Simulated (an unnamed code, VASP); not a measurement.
## One calculation of Ti3Pt, two programs

```
Ti Pt
1.0
     4.92208    0.00000    0.00000
     0.00000    4.92208    0.00000
     0.00000    0.00000    4.92208
Ti Pt
6 2
Cartesian
  1.2305 0.0000 2.4610
  2.4610 3.6916 0.0000
  3.6916 0.0000 2.4610
  2.4610 1.2305 0.0000
  0.0000 2.4610 3.6916
  0.0000 2.4610 1.2305
  0.0000 0.0000 0.0000
  2.4610 2.4610 2.4610
```

Alike in both runs: functional r2SCAN; k mesh 7 × 7 × 7; occupations fermi-dirac, width 0.1 eV; no spin polarisation.

The unnamed code relaxed the structure, and its values are those at the end. VASP's run is a single point on that final structure, the one shown.

|  | VASP | unnamed code |
| --- | --- | --- |
| version | VASP 6.6.1 | unnamed code |
| potentials or method | VASP PAW PBE potentials, release 64 (Ti_sv, Pt) | PAW plane waves |
| plane-wave cutoff (eV) | 520 | 500 |
| valence electrons in the cell | 92 | 108 |

The unnamed code gave:

| Quantity | Value |
| --- | --- |
| pressure (GPa) | 11.7 |

Q: What did VASP give for the same quantities?

A: Pressure (GPa): 12.4.

VASP's potentials were made for PBE, not for r2SCAN. VASP's potentials hold 92 valence electrons a cell and the unnamed code's 108, so a difference there can come from the potentials and not from the codes. The unnamed code's warnings: stress scf threshold loose.

Spin-orbit coupling is off throughout.

How long it took:

|  | unnamed code | VASP |
| --- | --- | --- |
| wall time | 33 s | not given |
| run on | 2 threads | 1 core |
| processor | Arm Neoverse V2 | Intel Xeon 8259CL |
| launch command | `dft run input.yaml --threads 2 --pin off --max-ram 5632MiB --backend cpu --events-out ev --progress --plain --runs-dir out` | `mpirun -np 1 vasp_std > vasp.out` |

Each run was timed once on a host shared with other jobs, which can slow it. The unnamed code's time covers its whole relaxation. The unnamed code was a development build.
